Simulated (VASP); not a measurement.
Input of a VASP 6.6.1 run:

POSCAR

```
Sc
1.0
    3.3310756522      0.0000000029      0.0000000000
   -1.6655378286      2.8847961353      0.0000000000
    0.0000000000      0.0000000000      5.1921257774
Sc
2
Direct
    0.3333333333      0.6666666667      0.2500000000
    0.6666666667      0.3333333333      0.7500000000
```

File INCAR.step1:

```
PREC = Accurate ; ENCUT = 550
ISMEAR = 0 ; SIGMA = 0.1
LREAL = F ; LASPH = T
NELM = 120 ; NBANDS = 18
GGA = PE ; ALGO = Normal
EDIFF = 1E-5 ; LWAVE = T
LCHARG = F ; GGA_COMPAT = F
```

INCAR.step2

```
PREC = Accurate ; ENCUT = 550
EDIFF = 1E-6 ; ISMEAR = 0
SIGMA = 0.1 ; LREAL = F
LASPH = T ; NELM = 120
ALGO = Normal ; ISIF = 2
LWAVE = F ; LCHARG = T
METAGGA = R2SCAN ; LMIXTAU = T
LELF = T ; LVHAR = T
NBANDS = 18 ; ISTART = 1
GGA_COMPAT = F
```

KPOINTS

```
Automatic mesh
0
Gamma
  15 15 8
```

Potentials or basis: VASP PAW PBE potentials, release 64 (Sc_sv).

The run is started by

```console
$ cat potpaw_PBE.64/Sc_sv/POTCAR > POTCAR
$ cp INCAR.step1 INCAR
$ mpirun -np 1 vasp_std > vasp.out
$ cp INCAR.step2 INCAR
$ mpirun -np 1 vasp_std > vasp.out
```

Estimate the band gap on the k mesh.

zero (bands 11 and 12 overlap by 1.58 eV).

Estimate the pressure.

0.1 GPa.

Caveat: the PAW data sets were made with another functional, which shifts forces and pressure a little.

The r2SCAN single point behind this (2 atoms in its input) needed 6.9 min of wall time on one MPI rank of Intel Xeon (Emerald Rapids). The host was shared with other jobs, which can slow a run.
